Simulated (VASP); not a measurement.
Input of a VASP 6.6.1 run:

The input INCAR:

```
SYSTEM = Na
  ALGO = Normal
  EDIFF = 1E-7
  EDIFFG = -0.004
  ENCUT = 500
  GGA_COMPAT = .False.
  IBRION = 2
  ISIF = 3
  ISMEAR = 0
  LASPH = .True.
  LCHARG = .False.
  LREAL = .False.
  LWAVE = .False.
  NELM = 120
  NELMIN = 4
  NSW = 70
  PREC = Accurate
  PSTRESS = 9.999999999999999e-06
  SIGMA = 0.1
```

The input KPOINTS:

```
k-points
0
Gamma
  22 22 22
  0 0 0
```

The input POSCAR:

```
Na
1.0
    0.0000000000      2.5548853917      2.5548853917
    2.5548853917      0.0000000000      2.5548853917
    2.5548853917      2.5548853917      0.0000000000
Na
1
Direct
    0.0000000000      0.0000000000      0.0000000000
```

Potentials or basis: VASP PAW LDA potentials, release 64 (Na_pv).

Run with:

```console
$ cat potpaw_LDA.64/Na_pv/POTCAR > POTCAR
$ mpirun -np 1 vasp_std > vasp.out
```

Task: Estimate the band gap on the k mesh.

Result: Zero (an odd number of electrons rules out a gap without spin polarisation).

Task: Estimate the relaxed cell.

Result: a = 3.612 Å, b = 3.612 Å, c = 3.612 Å, α = 60.00°, β = 60.00°, γ = 60.00°.

Final structure:
```yaml
crystal:
  lattice:
    - [0.00000, 2.55412, 2.55412]
    - [2.55412, 0.00000, 2.55412]
    - [2.55412, 2.55412, 0.00000]
  atoms:
    - { symbol: Na, position: [0.00000, 0.00000, 0.00000] }
```

Cost: the LDA cell relaxation behind this took 57 s of wall time on one MPI rank of Intel Xeon 8481C. The host was shared, so the time is rough.
